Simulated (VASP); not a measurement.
Runs of VASP 6.6.1 on Be2Sn. The structure is cubic, space group Fm-3m (No. 225). The conventional cell has a = 5.803 Å, b = 5.803 Å, c = 5.803 Å, α = 90.00°, β = 90.00°, γ = 90.00°. Within 3.3 Å of Sn (site symmetry m-3m) lie 8 Be at 2.51 Å. Within 3.3 Å of Be (site symmetry -43m) lie 4 Sn at 2.51 Å and 6 Be at 2.90 Å. 

```csv
level,spin,k mesh,cutoff (eV),smearing,grid for exact exchange (PRECFOCK),share of exact exchange,screening parameter,gap on the mesh (eV),pressure (GPa)
HSE06,off,4 × 4 × 4,520,fermi-dirac 0.02 eV,Normal,0.25,0.2079 1/Å,none,-1.1
PBE,off,6 × 6 × 6,600,gaussian 0.001 eV,-,-,-,none,0.3
PBE,off,"6 × 6 × 6, shifted",600,fermi-dirac 0.02 eV,-,-,-,none,0.5
PBE-based screened hybrid with 75 % exact exchange,off,4 × 4 × 4,520,fermi-dirac 0.02 eV,Normal,0.75,0.1 1/Å,none,-3.2
PBE,off,6 × 6 × 6,600,fermi-dirac 0.02 eV,-,-,-,none,0.3
PBE-based screened hybrid with 5 % exact exchange,off,4 × 4 × 4,520,fermi-dirac 0.02 eV,Normal,0.05,0.2078 1/Å,none,(a)
PBE-based screened hybrid with 40 % exact exchange,off,4 × 4 × 4,520,fermi-dirac 0.02 eV,Normal,0.4,0.2078 1/Å,none,(b)
PBE,"collinear, zero start",6 × 6 × 6,600,fermi-dirac 0.02 eV,-,-,-,none,0.3
```

Alike in all rows: task single point; potentials or basis VASP PAW PBE potentials, release 64 (Sn_d, Be); cell as given.

Problem. Fill in the values left out.

Solution. (a) -0.3; (b) -1.7.

Caveats: some runs use coarse meshes; the structure was generated, so it needn't be the stable form of Be2Sn; spin-orbit coupling is left out, which moves the levels of the heavy elements; the PAW data sets were made with another functional, which shifts forces and pressure a little (at least some runs).

A k mesh can miss the band edges, and the runs leave out spin-orbit coupling on Sn.

A gap of «none» marks levels without a gap at the run's occupations.

Run times: 8 timed runs behind this (inputs of 3 atoms) took 16 s to 6.1 min of wall time each (median 3.9 min), on one MPI rank of Intel Xeon 8481C. For example: PBE single point (4 runs), 16 s to 5.3 min each; HSE06 single point, 4.4 min. Launch command: `mpirun -np 1 vasp_std > vasp.out`. The times give a sense of scale, and aren't a controlled comparison. The hosts were shared with other jobs.
